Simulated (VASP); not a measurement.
Write the native input for VASP 6.6.1 that does the following.

```yaml
Task: single point
Functional: r2SCAN
Potentials_or_basis: VASP PAW PBE potentials, release 64 (Ga_d, Sb)
Cutoff: 550 eV
k_mesh: 4 × 4 × 4
Occupations: gaussian, width 0.01 eV
Spin: no spin polarisation
Dipole_correction: no
Further_INCAR_settings: ALGO = Normal; EDIFF = 1e-06; NBANDS = 16
```

Crystal: GaSb.

```xyz
2
Lattice="0.0000 3.0590 3.0590 3.0590 0.0000 3.0590 3.0590 3.0590 0.0000" Properties=species:S:1:pos:R:3 pbc="T T T"
Ga    0.0000    0.0000    0.0000
Sb    1.5295    1.5295    1.5295
```

One way to write it, as run:

POSCAR

```
GaSb
1.0
    0.0000000000      3.0590000000      3.0590000000
    3.0590000000      0.0000000000      3.0590000000
    3.0590000000      3.0590000000      0.0000000000
Ga Sb
1 1
Direct
    0.0000000000      0.0000000000      0.0000000000
    0.2500000000      0.2500000000      0.2500000000
```

INCAR.step1

```
SYSTEM = GaSb
PREC     = Accurate       ! precision mode
ENCUT    = 550            ! plane-wave cutoff, eV
ISMEAR   = 0              ! smearing method
SIGMA    = 0.01           ! smearing width, eV
LREAL    = .FALSE.        ! projectors in reciprocal space
LASPH    = .TRUE.         ! aspherical terms in the spheres
NELM     = 120            ! most SCF steps
NBANDS   = 16             ! bands
GGA      = PE             ! functional
ALGO     = Normal         ! electronic algorithm
EDIFF    = 1E-5           ! SCF threshold, eV
LWAVE    = .TRUE.         ! write WAVECAR
LCHARG   = .FALSE.        ! write CHGCAR
GGA_COMPAT= .FALSE.
```

INCAR.step2

```
SYSTEM = GaSb
PREC     = Accurate       ! precision mode
ENCUT    = 550            ! plane-wave cutoff, eV
EDIFF    = 1E-6           ! SCF threshold, eV
ISMEAR   = 0              ! smearing method
SIGMA    = 0.01           ! smearing width, eV
LREAL    = .FALSE.        ! projectors in reciprocal space
LASPH    = .TRUE.         ! aspherical terms in the spheres
NELM     = 120            ! most SCF steps
ALGO     = Normal         ! electronic algorithm
ISIF     = 2              ! what is computed and relaxed
LWAVE    = .FALSE.        ! write WAVECAR
LCHARG   = .FALSE.        ! write CHGCAR
METAGGA  = R2SCAN         ! meta-GGA
LMIXTAU  = .TRUE.       
NBANDS   = 16             ! bands
ISTART   = 1            
GGA_COMPAT= .FALSE.
```

KPOINTS

```
Automatic mesh
0
G
  4 4 4
  0 0 0
```

Potentials or basis: VASP PAW PBE potentials, release 64 (Ga_d, Sb).

Run with:

```console
$ cat potpaw_PBE.64/Ga_d/POTCAR potpaw_PBE.64/Sb/POTCAR > POTCAR
$ cp INCAR.step1 INCAR
$ mpirun -np 1 vasp_std > vasp.out
$ cp INCAR.step2 INCAR
$ mpirun -np 1 vasp_std > vasp.out
```

Results of the run:

The pressure is 0.7 GPa. The band gap on the k mesh is 0.45 eV.

Caveat: the k points lie up to 0.44 Å⁻¹ apart; semilocal functionals underestimate gaps, and a narrow one can read as zero; the PAW data sets were made with another functional, which shifts forces and pressure a little; spin-orbit coupling is left out, which moves the levels of the heavy elements.

Run time: 43 s on 1 thread of AMD EPYC 7R13 Processor (Zen 3), on a shared host, peak memory 0.19 GiB.
